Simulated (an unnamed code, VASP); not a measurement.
One calculation of KF, two programs

```
CELL_PARAMETERS angstrom
0.00000 2.65441 2.65441
2.65441 0.00000 2.65441
2.65441 2.65441 0.00000
ATOMIC_POSITIONS crystal
K 0.00000 0.00000 0.00000
F 0.50000 0.50000 0.51332
```

Alike in both runs: task electric field gradients; functional r2SCAN; k mesh 9 × 9 × 9; occupations fermi-dirac, width 0.02 eV; no spin polarisation.

|  | VASP | unnamed code |
| --- | --- | --- |
| version | VASP 6.6.1 | unnamed code |
| potentials or method | VASP PAW PBE potentials, release 64 (K_sv, F), cutoff 520 eV | all-electron PAW with datasets made for the crystal, scalar-relativistic |

```csv
,VASP,unnamed code,unnamed code less VASP
gap on the k mesh at the Fermi level (eV),6.94,6.94,+0.003
pressure (GPa),0.2,0.2,+0.01
"traceless stress, the component that is largest in VASP (GPa)",-0.05,-0.05,+0.005
rms of the force components (eV/Å),0.054,0.052,-0.0017
size of Vzz on the site where it differs most (V/Å²),0.3,0.2,-0.01
```

VASP's potentials were made for PBE, not for r2SCAN. Atom by atom the forces differ by 0.002 eV/Å (rms over components). The unnamed code ran all-electron here, and VASP with PAW potentials.
